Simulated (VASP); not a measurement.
Here is a VASP 6.6.1 calculation.

The input POSCAR:

```
CuI
1.0
    0.0000000000      3.0450000000      3.0450000000
    3.0450000000      0.0000000000      3.0450000000
    3.0450000000      3.0450000000      0.0000000000
Cu I
1 1
Direct
    0.0056881800      0.0056881800      0.0056881800
    0.2500000000      0.2500000000      0.2500000000
```

The input INCAR.step1:

```
SYSTEM = CuI
ALGO = Normal
EDIFF = 1E-5
ENCUT = 520
GGA = PE
ISIF = 2
ISMEAR = -1
LASPH = .True.
LCHARG = .False.
LREAL = .False.
LWAVE = .True.
NBANDS = 16
NELM = 80
PREC = Accurate
SIGMA = 0.05
```

File INCAR.step2:

```
SYSTEM = CuI
ALGO = Normal
EDIFF = 1E-7
ENCUT = 520
GGA = PE
HFSCREEN = 0.2079
ISIF = 2
ISMEAR = -1
ISTART = 1
LASPH = .True.
LCHARG = .False.
LHFCALC = .True.
LREAL = .False.
LWAVE = .False.
NBANDS = 16
NELM = 80
PREC = Accurate
PRECFOCK = Normal
SIGMA = 0.05
```

File KPOINTS:

```
k-points
0
Gamma
  4 4 4
  0 0 0
```

Potentials or basis: VASP PAW PBE potentials, release 64 (Cu, I).

Command:

```console
$ cat potpaw_PBE.64/Cu/POTCAR potpaw_PBE.64/I/POTCAR > POTCAR
$ cp INCAR.step1 INCAR
$ mpirun -np 1 vasp_std > vasp.out
$ cp INCAR.step2 INCAR
$ mpirun -np 1 vasp_std > vasp.out
```

(1) What does it give for the largest force?

(2) What does it give for the band gap on the k mesh?

Results:

(1) 0.166 eV/Å.

(2) 2.55 eV.

Caveat: the k points lie up to 0.45 Å⁻¹ apart; the PAW data sets were made with another functional, which shifts forces and pressure a little; spin-orbit coupling is left out, which moves the levels of the heavy elements.

Timing: the HSE06 single point behind this (2 atoms in its input) took 39 min on one MPI rank of AMD EPYC 7R43 (Zen 3). The host was shared with other jobs.
